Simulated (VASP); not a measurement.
Write the native input for VASP 6.6.1 that does the following.

```yaml
Task: single point
Functional: PBEsol
Dispersion: D4
Potentials_or_basis: VASP PAW PBE potentials, release 64 (S, Mo_sv)
Cutoff: 400 eV
k_mesh: 12 × 12 × 1
Occupations: gaussian, width 0.04 eV
Spin: no spin polarisation
Dipole_correction: yes
Further_INCAR_settings: ALGO = Normal; EDIFF = 1e-06; NBANDS = 20; NELMDL = -8
```

The structure of MoS2 (w_r2.pb) lies in POSCAR:

```
MoS2
1.0
    3.1251708047      0.0000000000      0.0000000000
   -1.5625854024      2.7064773081      0.0000000000
    0.0000000000      0.0000000000     25.1112758847
S Mo
2 1
Direct
    0.3333333333      0.6666666667      0.5850492206
    0.3333333333      0.6666666667      0.7108070409
    0.6666666667      0.3333333333      0.6487404134
```

The input as run:

INCAR

```
PREC     = Accurate       # precision mode
ENCUT    = 400            # plane-wave cutoff, eV
EDIFF    = 1E-6           # SCF threshold, eV
ISMEAR   = 0              # smearing method
SIGMA    = 0.04           # smearing width, eV
LREAL    = False          # projectors in reciprocal space
LASPH    = True           # aspherical terms in the spheres
NELM     = 120            # most SCF steps
ALGO     = Normal         # electronic algorithm
ISIF     = 2              # what is computed and relaxed
LWAVE    = False          # write WAVECAR
LCHARG   = False          # write CHGCAR
LDIPOL   = True         
IDIPOL   = 3            
DIPOL    = 0.5 0.5 0.648
GGA      = PS             # functional
IVDW     = 13             # dispersion correction
NBANDS   = 20             # bands
GGA_COMPAT= False        
NELMDL   = -8
```

KPOINTS

```
regular mesh
0
Gamma
  12 12 1
```

Potentials or basis: VASP PAW PBE potentials, release 64 (S, Mo_sv).

Launch:

```sh
$ cat potpaw_PBE.64/S/POTCAR potpaw_PBE.64/Mo_sv/POTCAR > POTCAR
$ mpirun -np 1 vasp_std > vasp.out
```

Results of the run:

```yaml
Largest_force: 0.643 eV/Å
Band_gap_on_the_k_mesh: 1.86 eV, indirect (least direct gap 1.90 eV)
Dispersion_energy_per_atom: -0.171 eV
```

Caveat: the PAW data sets were made with another functional, which shifts forces and pressure a little.

Wall time 120 s on 1 thread of Intel Xeon 8259CL, with other jobs on the host, peak memory 0.26 GiB.
